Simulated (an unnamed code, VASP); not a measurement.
One calculation of BiSb2O2, two programs

```xyz
5
Lattice="-2.4146 2.4146 4.8162 2.4146 -2.4146 4.8162 2.4146 2.4146 -4.8162" Properties=species:S:1:pos:R:3 pbc="T T T"
Sb    2.4146    0.0000    2.4081
Sb    0.0000    2.4146    2.4081
Bi    0.0000    0.0000    0.0000
O     0.0000    0.0000    2.5322
O     0.0000    0.0000    7.1001
```

Change from the starting cell: species swapped into the PrAs2Pd2 type (I4/mmm, No. 139).

Alike in both runs: functional PBE; k mesh 12 × 12 × 12; occupations gaussian, width 0.1 eV; no spin polarisation.

The unnamed code relaxed the structure, and its values are those at the end. VASP's run is a single point on that final structure, the one shown.

|  | VASP | unnamed code |
| --- | --- | --- |
| version | VASP 6.6.1 | unnamed code |
| potentials or method | VASP PAW PBE potentials, release 64 (Sb, Bi_d, O) | scalar-relativistic, plane waves, PAW |
| plane-wave cutoff (eV) | 520 | 420 |
| valence electrons in the cell | 37 | 57 |

The unnamed code gave:

```
gap on the k mesh at the Fermi level (eV) : none
pressure (GPa)                            : 0.0
```

Task: Which values does VASP return?

Result: gap on the k mesh at the Fermi level (eV): none; pressure (GPa): -0.5.

A gap of «none» marks a metal or a gap that the smearing closes. VASP's potentials hold 37 valence electrons a cell and the unnamed code's 57, so a difference there can come from the potentials and not from the codes.

Neither program's run includes spin-orbit coupling.

Cost of the runs:

- unnamed code: 8.4 min of wall time on 1 thread of an Intel Xeon at 2.5 GHz (Skylake/Cascade Lake), started by `dft run input.yaml --threads 1 --pin off --max-ram 2560MiB --backend cpu --events-out ev --progress --plain --runs-dir out`.

Each time is that of a single run on a host shared with other jobs, which can slow it. The unnamed code's time covers its whole relaxation, of 7 steps. The unnamed code was a development build. These times show the scale of the cost.
